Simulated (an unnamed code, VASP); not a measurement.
## SnO2: VASP beside the unnamed code

```
Sn O
1.0
     5.02381    0.00000    0.00000
     0.00000    5.02383    0.00000
     0.00000    0.00000    3.10974
Sn O
2 4
Cartesian
  2.5119 2.5119 1.5549
  0.0000 0.0000 0.0000
  1.5454 1.5455 0.0000
  4.0573 0.9664 1.5549
  0.9665 4.0574 1.5549
  3.4784 3.4783 0.0000
```

Alike in both runs: functional PBE; k mesh 6 × 6 × 10; occupations gaussian, width 0.05 eV; no spin polarisation.

The unnamed code relaxed the structure, and its values are those at the end. VASP's run is a single point on that final structure, the one shown.

|  | VASP | unnamed code |
| --- | --- | --- |
| version | VASP 6.6.1 | unnamed code |
| potentials or method | VASP PAW PBE potentials, release 64 (Sn_d, O) | scalar-relativistic, plane waves, PAW |
| plane-wave cutoff (eV) | 520 | 520 |
| valence electrons in the cell | 52 | 52 |

|  | VASP | unnamed code | unnamed code less VASP |
| --- | --- | --- | --- |
| gap on the k mesh at the Fermi level (eV) | 0.65 | 0.67 | +0.016 |
| least direct gap on the mesh (eV) | 0.65 | 0.67 | +0.016 |
| pressure (GPa) | -2.0 | -2.6 | -0.55 |
| rms of the force components (eV/Å) | 0.021 | 0.000 | -0.0205 |

The unnamed code's warnings: stress scf threshold loose.

Run times:

- unnamed code: 8.3 s of wall time on 2 threads of an AMD EPYC 9R45 (Zen 5), started by `dft run input.yaml --threads 2 --pin off --max-ram 4096MiB --backend cpu --events-out ev --progress --plain --runs-dir out`.

Each run was timed once on a shared host, so it is rough. The unnamed code's time covers its whole relaxation, of 3 steps. The unnamed code was a development build. These times show the scale of the cost.
